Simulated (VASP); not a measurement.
Crystal: Be3Te2S.

```xyz
6
Lattice="2.8490 1.6448 4.5523 -2.8490 1.6448 4.5523 0.0000 -3.2897 4.5523" Properties=species:S:1:pos:R:3 pbc="T T T"
Be   -1.4245    0.8224    2.2762
Be    1.4245    0.8224    2.2762
Be    0.0000   -1.6448    2.2762
Te    0.0000    0.0000    8.4520
Te    0.0000    0.0000    5.2050
S     0.0000    0.0000    0.0000
```

The cell was generated, and may not be a known phase.

```yaml
Program: VASP 6.6.1
Task: relaxation of cell and atoms
Functional: PBE
Potentials_or_basis: VASP PAW PBE potentials, release 64 (Be, Te, S)
Cutoff: 600 eV
k_mesh: 3 × 3 × 3
Occupations: gaussian, width 0.15 eV
Spin: no spin polarisation
```

At the start: pressure -11.1 GPa; volume 21.33 Å³/atom.

Question: How do energy, volume and symmetry change on relaxing?

Answer: Over 7 steps the energy falls by 233.3 meV/atom and the volume is 16.67 Å³/atom (-21.8 %); space group R-3m (No. 166, to 0.1 Å) before and after.

The path:
| step | energy change (eV) | largest force (eV/Å) | pressure (GPa) | volume (Å³) |
| --- | --- | --- | --- | --- |
| 1 | 0.0000 | 1.1808 | -11.14 | 128.00 |
| 2 | -1.2922 | 0.3341 | -1.44 | 102.42 |
| 3 | -1.2996 | 0.1968 | -0.20 | 100.77 |
| 4 | -1.3477 | 0.3215 | 0.08 | 99.95 |
| 5 | -1.3839 | 0.3663 | 0.77 | 98.52 |
| 6 | -1.3991 | 0.1133 | 0.17 | 99.70 |
| 7 | -1.3999 | 0.0492 | 0.01 | 100.04 |

Final structure:
```xyz
6
Lattice="2.5827 1.4911 4.3295 -2.5827 1.4911 4.3295 0.0000 -2.9822 4.3295" Properties=species:S:1:pos:R:3 pbc="T T T"
Be   -1.2913    0.7456    2.1647
Be    1.2913    0.7456    2.1647
Be    0.0000   -1.4911    2.1647
Te    0.0000    0.0000    7.9124
Te    0.0000    0.0000    5.0760
S     0.0000    0.0000    0.0000
```

Caveat: the k points lie up to 0.50 Å⁻¹ apart in the final cell, too coarse for converged energies and pressures of a metal; the volume moved by over 15 % at a fixed basis, so the end points are rough; the relaxation stopped at a loose force limit of 0.08 eV/Å, so its end isn't a converged minimum.

Cost: the PBE cell relaxation behind this (6 atoms in its input) took 3.2 min (wall time) on one MPI rank of Intel Xeon 8481C. The command was `mpirun -np 1 vasp_std > vasp.out`. The host was shared with other jobs, which can slow a run.
